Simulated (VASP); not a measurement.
Input of a VASP 6.6.1 run:

Contents of INCAR:

```
SYSTEM = ZrPb2Se3
  PREC = Accurate
  ENCUT = 400
  EDIFF = 1E-6
  ISMEAR = 0
  SIGMA = 0.1
  LREAL = .False.
  LASPH = .True.
  NELM = 120
  ALGO = Normal
  ISIF = 2
  LWAVE = .False.
  LCHARG = .True.
  GGA = CA
  LELF = .True.
  LVHAR = .True.
  NBANDS = 70
  GGA_COMPAT = .False.
```

Contents of KPOINTS:

```
regular mesh
0
Gamma
  3 2 2
  0 0 0
```

File POSCAR:

```
ZrPb2Se3
1.0
    4.8695220000      0.4148510000      0.3066710000
   -0.2357610000      8.8484480000      0.2760900000
   -0.1403110000     -0.5784840000      7.6001790000
Pb Zr Se
4 2 6
Direct
    0.8361400205      0.8101109564      0.6562397504
    0.1702635215      0.6062239741      0.3874321563
    0.3253335017      0.0965462729      0.2800122457
    0.6856157275      0.5772306650      0.1358082389
    0.6538684964      0.4451080258      0.6154037450
    0.8470436383      0.9106192059      0.0685059423
    0.2327580813      0.4473202027      0.9511438101
    0.8181120463      0.2443137337      0.1772701909
    0.3271761120      0.7387599835      0.8803193097
    0.3609842224      0.0373288394      0.7030306113
    0.8101416019      0.1129942274      0.4943569735
    0.8989540394      0.1651637508      0.8536914467
```

Potentials or basis: VASP PAW LDA potentials, release 64 (Pb_d, Zr_sv, Se).

The run is started by

```console
$ cat potpaw_LDA.64/Pb_d/POTCAR potpaw_LDA.64/Zr_sv/POTCAR potpaw_LDA.64/Se/POTCAR > POTCAR
$ mpirun -np 1 vasp_std > vasp.out
```

Q: What does it give for the band gap on the k mesh?

A: Zero (bands 58 and 59 overlap by 0.33 eV).

Q: Estimate the largest force.

A: 1.578 eV/Å.

Forces in eV/Å, atoms in the order of the input:
```
Pb  -0.051 -0.093  0.366
Pb   0.131 -0.499  0.641
Pb   0.012 -0.302  0.171
Pb   0.266  0.101  0.322
Zr  -0.479 -0.657  0.033
Zr   0.339  0.632 -1.094
Se   0.677  0.248 -1.404
Se  -0.134 -0.038 -0.664
Se  -0.477  0.306  0.688
Se  -0.022 -0.285  0.131
Se  -0.315  0.574  0.435
Se   0.053  0.013  0.376
```

Caveat: the k points lie up to 0.43 Å⁻¹ apart; spin-orbit coupling is left out, which moves the levels of the heavy elements.

Timing: the LDA single point behind this (12 atoms in its input) took 3.8 min of wall time on one MPI rank of Intel Xeon 8481C. The host was shared, so the time is rough.
